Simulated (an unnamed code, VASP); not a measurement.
## Two plane-wave programs on OsPdC4N4

```
CELL_PARAMETERS angstrom
5.87660 0.00000 0.00000
0.00000 5.87660 0.00000
0.00000 0.00000 5.87660
ATOMIC_POSITIONS crystal
Pd 0.00000 0.00000 0.00000
Os 0.50000 0.50000 0.50000
C 0.19653 0.19653 0.19653
C 0.19653 0.80347 0.80347
C 0.80347 0.19653 0.80347
C 0.80347 0.80347 0.19653
N 0.31423 0.31423 0.31423
N 0.31423 0.68577 0.68577
N 0.68577 0.31423 0.68577
N 0.68577 0.68577 0.31423
```

Alike in both runs: functional PBE; k mesh 6 × 6 × 6; occupations gaussian, width 0.02 eV; no spin polarisation.

The unnamed code relaxed the structure, and its values are those at the end. VASP's run is a single point on that final structure, the one shown.

|  | VASP | unnamed code |
| --- | --- | --- |
| version | VASP 6.6.1 | unnamed code |
| potentials or method | VASP PAW PBE potentials, release 64 (Pd_sv_GW, Os_sv_GW, C, N) | scalar-relativistic, plane waves, PAW |
| plane-wave cutoff (eV) | 700 | 420 |
| valence electrons in the cell | 70 | 70 |

|  | VASP | unnamed code | unnamed code less VASP |
| --- | --- | --- | --- |
| gap on the k mesh at the Fermi level (eV) | 0.37 | 0.37 | -0.001 |
| least direct gap on the mesh (eV) | 0.58 | 0.58 | 0.000 |
| pressure (GPa) | 0.1 | 0.0 | -0.12 |
| rms of the force components (eV/Å) | 0.110 | 0.003 | -0.1077 |

The functional is the same, so the differences come from potentials, cutoffs and numerics.

Neither program's run includes spin-orbit coupling. Noted on VASP's run: the standard files for N, O and F lose accuracy on very short bonds.

Cost of the runs:

|  | unnamed code | VASP |
| --- | --- | --- |
| wall time | 65 s | not given |
| run on | 1 thread | 1 core |
| processor | Arm Neoverse V1 | Intel Xeon Platinum 8488C (Sapphire Rapids) |
| launch command | `dft run input.yaml --threads 1 --pin off --max-ram 2560MiB --backend cpu --events-out ev --progress --plain --runs-dir out` | `mpirun -np 1 vasp_std > vasp.out` |

Each run was timed once on a host shared with other jobs, which can slow it. The unnamed code's time covers its whole relaxation, of 3 steps. The unnamed code was a development build.
